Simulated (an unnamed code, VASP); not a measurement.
## CsBr in VASP and in the unnamed code

File INCAR:

```
SYSTEM = CsBr
PREC = Accurate ; ENCUT = 500
EDIFF = 1E-6 ; ISMEAR = -1
SIGMA = 0.05 ; LREAL = .FALSE.
LASPH = .TRUE. ; NELM = 120
ALGO = Normal ; ISIF = 2
LWAVE = .FALSE. ; LCHARG = .TRUE.
GGA = PE ; LELF = .TRUE.
LVHAR = .TRUE. ; NBANDS = 15
GGA_COMPAT = .FALSE.
```

KPOINTS

```
regular mesh
0
G
  3 3 3
  0 0 0
```

POSCAR

```
CsBr
1.0
    4.2860000000      0.0000000000      0.0000000000
    0.0000000000      4.2860000000      0.0000000000
    0.0000000000      0.0000000000      4.2860000000
Cs Br
1 1
Direct
    0.0040326045     -0.0024426406      0.0026167517
    0.4932925148      0.5040628764      0.4956475233
```

Input for the unnamed code:

```yaml
crystal:
  lattice:
    - [4.286, 0.0, 0.0]
    - [0.0, 4.286, 0.0]
    - [0.0, 0.0, 4.286]
  atoms:
    - { symbol: Cs, position: [0.004032604540714999, -0.002442640649470932, 0.0026167516793068474] }
    - { symbol: Br, position: [0.49329251484581, 0.5040628763755457, 0.4956475233113636] }
basis:
  ecutwfc: 476.19925930478996
kpoints:
  mp_grid:
    grid: [3, 3, 3]
hamiltonian:
  xc: pbe
scf:
  occupations:
    method: fermi_dirac
    width: 0.05
output:
  forces: true
```

Alike in both runs: task single point; functional PBE; k mesh 3 × 3 × 3; occupations fermi-dirac, width 0.05 eV; no spin polarisation.

|  | VASP | unnamed code |
| --- | --- | --- |
| version | VASP 6.6.1 | unnamed code |
| potentials or method | VASP PAW PBE potentials, release 64 (Cs_sv, Br), cutoff 500 eV | plane waves, PAW |
| valence electrons in the cell | 16 | 16 |

```csv
,VASP,unnamed code,unnamed code less VASP
rms of the force components (eV/Å),0.031,0.031,-0.0007
```

Atom by atom the forces differ by 0.001 eV/Å (rms over components). With one functional, cell and mesh, what is left measures potentials, basis and numerics.

The k mesh is coarse, so the values compare programs but aren't converged. Neither program's run includes spin-orbit coupling.

Run times:

- unnamed code: 1.3 s of wall time on 1 thread of an Arm Neoverse V2.

Each run was timed once on a host shared with other jobs, which can slow it. A time includes anything else that the run computed. The unnamed code was a development build. These times show the scale of the cost.
